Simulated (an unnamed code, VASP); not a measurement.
## Two plane-wave programs on GaSb

```
Ga Sb
1.0
    -1.93676    1.93676    3.51757
     1.93676   -1.93676    3.51757
     1.93676    1.93676   -3.51757
Ga Sb
1 1
Direct
  0.24475 0.24475 0.00000
  0.85823 0.85823 0.00000
```

Alike in both runs: task single point; functional r2SCAN; k mesh 16 × 16 × 16; occupations gaussian, width 0.1 eV; no spin polarisation.

|  | VASP | unnamed code |
| --- | --- | --- |
| version | VASP 6.6.1 | unnamed code |
| potentials or method | VASP PAW PBE potentials, release 64 (Ga_d, Sb) | scalar-relativistic, plane waves, PAW |
| plane-wave cutoff (eV) | 550 | 500 |
| valence electrons in the cell | 18 | 28 |

```csv
,VASP,unnamed code,unnamed code less VASP
gap on the k mesh at the Fermi level (eV),none,none,-
pressure (GPa),-1.7,-1.8,-0.08
"traceless stress, the component that is largest in VASP (GPa)",-0.03,-0.05,-0.024
rms of the force components (eV/Å),0.022,0.027,+0.0052
```

VASP's potentials were made for PBE, not for r2SCAN. Atom by atom the forces differ by 0.005 eV/Å (rms over components). A gap of «none» marks a metal or a gap that the smearing closes. VASP's potentials hold 18 valence electrons a cell and the unnamed code's 28, so a difference there can come from the potentials and not from the codes.

Spin-orbit coupling is off throughout.

Cost of the runs:

|  | VASP | unnamed code |
| --- | --- | --- |
| wall time | not given | 34 s |
| run on | 1 core | 1 thread |
| processor | virtual AMD Turin | Intel Xeon 6975P-C (Granite Rapids) |
| launch command | `mpirun -np 1 vasp_std > vasp.out` | `dft run input.yaml --threads 1 --pin off --max-ram 2560MiB --backend cpu --events-out ev --progress --plain --runs-dir out` |

Each time is that of a single run on a shared host, so it is rough. A run may also have computed things that aren't shown. The unnamed code was a development build.
